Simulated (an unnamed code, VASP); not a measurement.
**Ba: VASP beside the unnamed code**

Contents of INCAR:

```
SYSTEM = Ba
PREC     = Accurate       ! precision mode
ENCUT    = 520            ! plane-wave cutoff, eV
EDIFF    = 1E-7           ! SCF threshold, eV
ISMEAR   = -1             ! smearing method
SIGMA    = 0.1            ! smearing width, eV
LREAL    = .False.        ! projectors in reciprocal space
LASPH    = .True.         ! aspherical terms in the spheres
NELM     = 100            ! most SCF steps
ALGO     = Normal         ! electronic algorithm
ISIF     = 2              ! what is computed and relaxed
LWAVE    = .False.        ! write WAVECAR
LCHARG   = .True.         ! write CHGCAR
GGA      = B5             ! functional
ALDAX    = 1.0          
AGGAX    = 1.0          
AGGAC    = 1.0          
ALDAC    = 0.0          
LELF     = .True.         ! ELF
LVHAR    = .True.       
NBANDS   = 17             ! bands
```

KPOINTS

```
Automatic mesh
0
Gamma
  10 10 7
  0 0 0
```

Contents of POSCAR:

```
Ba
1.0
   -3.9313605000      3.9305800187      2.1165753596
    3.9305800187     -3.9313605000      2.1165753596
    3.9332622787      3.9332622787     -2.1180048127
Ba
2
Direct
    0.9999757319      0.0000242681      0.0000000000
    0.7500242681      0.2499757319      0.5000000000
```

Input for the unnamed code:

```yaml
crystal:
  lattice:
    - [-3.9313605, 3.9305800187, 2.1165753596]
    - [3.9305800187, -3.9313605, 2.1165753596]
    - [3.9332622787, 3.9332622787, -2.1180048127]
  atoms:
    - { symbol: Ba, position: [0.9999757319, 2.42681e-05, 0.0] }
    - { symbol: Ba, position: [0.7500242681, 0.2499757319, 0.5] }
hamiltonian:
  xc: blyp
  pseudopotentials:
    kind: paw
    paw:
      Ba: "pseudopotentials/Ba.paw"
basis:
  ecutwfc: 420
  fft_grid_basis: typed
kpoints:
  mp_grid: { grid: [10, 10, 7], shift: [0, 0, 0] }
magnetization:
  spin_polarized: false
scf:
  occupations: { method: fermi_dirac, width: 0.1 }
  lower_state_search: "off"
output:
  stress: true
```

Alike in both runs: task single point; functional BLYP; k mesh 10 × 10 × 7; occupations fermi-dirac, width 0.1 eV; no spin polarisation.

```csv
,VASP,unnamed code
version,VASP 6.6.1,unnamed code
potentials or method,"VASP PAW PBE potentials, release 64 (Ba_sv)","plane waves (420 eV) with PAW, scalar-relativistic"
plane-wave cutoff (eV),520,420
valence electrons in the cell,20,20
```

```csv
,VASP,unnamed code,unnamed code less VASP
pressure (GPa),0.1,0.0,-0.06
```

VASP's potentials were made for PBE, not for BLYP.

Neither program's run includes spin-orbit coupling.

Run times:

- unnamed code: 18 s of wall time on 2 threads of an Arm Neoverse N1, started by `dft run input.yaml --threads 2 --pin off --max-ram 5120MiB --backend cpu --events-out ev --progress --plain --runs-dir out`.

Each run was timed once on a shared host, so it is rough. A time includes anything else that the run computed. The unnamed code was a development build.
